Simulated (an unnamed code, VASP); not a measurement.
# ZrTeSe: VASP beside the unnamed code

Contents of POSCAR:

```
ZrTeSe
1.0
    3.9220392083      0.0000000000      0.0000000000
   -1.9610196042      3.3965855890      0.0000000000
    0.0000000000      0.0000000000     31.0863133048
Zr Se Te
1 1 1
Direct
    0.0000000000      0.0000000000      0.2937718984
    0.3333333333      0.6666666667      0.3404669886
    0.6666666667      0.3333333333      0.2343105527
```

Contents of INCAR.step1:

```
SYSTEM = ZrTeSe
  ALGO = Normal
  DIPOL = 0.5 0.5 0.290
  EDIFF = 1E-4
  ENCUT = 520
  GGA = PE
  IDIPOL = 3
  ISMEAR = -1
  LASPH = .True.
  LCHARG = .False.
  LDIPOL = .True.
  LREAL = .False.
  LWAVE = .True.
  NBANDS = 19
  NELM = 100
  PREC = Accurate
  SIGMA = 0.02
```

The input INCAR.step2:

```
SYSTEM = ZrTeSe
  ALGO = Normal
  DIPOL = 0.5 0.5 0.290
  EDIFF = 1E-6
  ENCUT = 520
  IDIPOL = 3
  ISIF = 2
  ISMEAR = -1
  ISTART = 1
  LASPH = .True.
  LCHARG = .True.
  LDIPOL = .True.
  LELF = .True.
  LMIXTAU = .True.
  LREAL = .False.
  LVACPOTAV = .True.
  LVHAR = .True.
  LWAVE = .False.
  METAGGA = R2SCAN
  NBANDS = 19
  NELM = 100
  PREC = Accurate
  SIGMA = 0.02
```

File KPOINTS:

```
k-points
0
Gamma
  12 12 1
  0 0 0
```

Input for the unnamed code:

```yaml
crystal:
  lattice:
    - [3.9220392083, 0.0, 0.0]
    - [-1.9610196042, 3.396585589, 0.0]
    - [0.0, 0.0, 31.0863133048]
  atoms:
    - { symbol: Zr, position: [0.0, 0.0, 0.2937718984] }
    - { symbol: Se, position: [0.3333333333, 0.6666666667, 0.3404669886] }
    - { symbol: Te, position: [0.6666666667, 0.3333333333, 0.2343105527] }
  periodic: [true, true, false]
kpoints:
  mp_grid: { grid: [12, 12, 1] }
  band_path:
    path: [[0.0, 0.0, 0.0], [0.5, 0.0, 0.0], [0.3333333333, 0.3333333333, 0.0]]
    npoints: 1
hamiltonian:
  xc: r2scan
scf:
  occupations: { method: fermi_dirac, width: 0.02 }
  n_extra_bands: 4
output:
  forces: true
  stress: true
  eigenvalues: true
```

Alike in both runs: task single point; functional r2SCAN; k mesh 12 × 12 × 1; occupations fermi-dirac, width 0.02 eV; no spin polarisation.

```csv
,VASP,unnamed code
version,VASP 6.6.1,unnamed code
potentials or method,"VASP PAW PBE potentials, release 64 (Zr_sv, Se, Te)","plane waves, PAW"
plane-wave cutoff (eV),520,500
valence electrons in the cell,24,44
```

|  | VASP | unnamed code | unnamed code less VASP |
| --- | --- | --- | --- |
| rms of the force components (eV/Å) | 0.006 | 0.000 | -0.0060 |

VASP's potentials were made for PBE, not for r2SCAN. Atom by atom the forces differ by 0.006 eV/Å (rms over components). VASP's potentials hold 24 valence electrons a cell and the unnamed code's 44, so a difference there can come from the potentials and not from the codes.

Neither program's run includes spin-orbit coupling.

How long it took:

|  | VASP | unnamed code |
| --- | --- | --- |
| wall time | not given | 34 s |
| run on | 1 core | 2 threads |
| processor | Intel Xeon Platinum 8259CL (Skylake/Cascade Lake) | Arm Neoverse V1 |
| launch command | `mpirun -np 1 vasp_std > vasp.out` | `dft run input.yaml --threads 2 --pin off --max-ram 2764MiB --backend cpu --events-out ev --progress --plain --runs-dir out` |

Each run was timed once on a host shared with other jobs, which can slow it. A run may also have computed things that aren't shown. The unnamed code was a development build.
